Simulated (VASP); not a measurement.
Here is a VASP 6.6.1 calculation.

INCAR

```
SYSTEM = Ni
PREC = Accurate
ENCUT = 520
EDIFF = 1E-6
ISMEAR = 1
SIGMA = 0.041
LREAL = .FALSE.
LASPH = .TRUE.
NELM = 80
ALGO = Normal
ISIF = 2
LWAVE = .FALSE.
LCHARG = .FALSE.
GGA = PE
NBANDS = 11
```

Contents of KPOINTS:

```
regular mesh
0
G
  8 8 8
  0 0 0
```

File POSCAR:

```
Ni
1.0
    0.0000000000      1.7938320000      1.7938320000
    1.7938320000      0.0000000000      1.7938320000
    1.7938320000      1.7938320000      0.0000000000
Ni
1
Direct
    0.0000000000      0.0000000000      0.0000000000
```

Potentials or basis: VASP PAW PBE potentials, release 64 (Ni).

The run is started by

```bash
$ cat potpaw_PBE.64/Ni/POTCAR > POTCAR
$ mpirun -np 1 vasp_std > vasp.out
```

Problem. What does it give for the pressure?

Solution. -10.9 GPa.

Problem. Predict the band gap on the k mesh.

Solution. Zero (band 5 reaches 8.52 eV, above the bottom of band 6 at 7.64 eV).

Caveat: the k points lie up to 0.38 Å⁻¹ apart; the run has no spin polarisation. Spin polarisation is off, so any magnetic state and its effect on volume and gap are missing.

Time and hardware: the PBE single point behind this took 5.8 s on one MPI rank of AMD EPYC 7R13. The host was shared with other jobs.
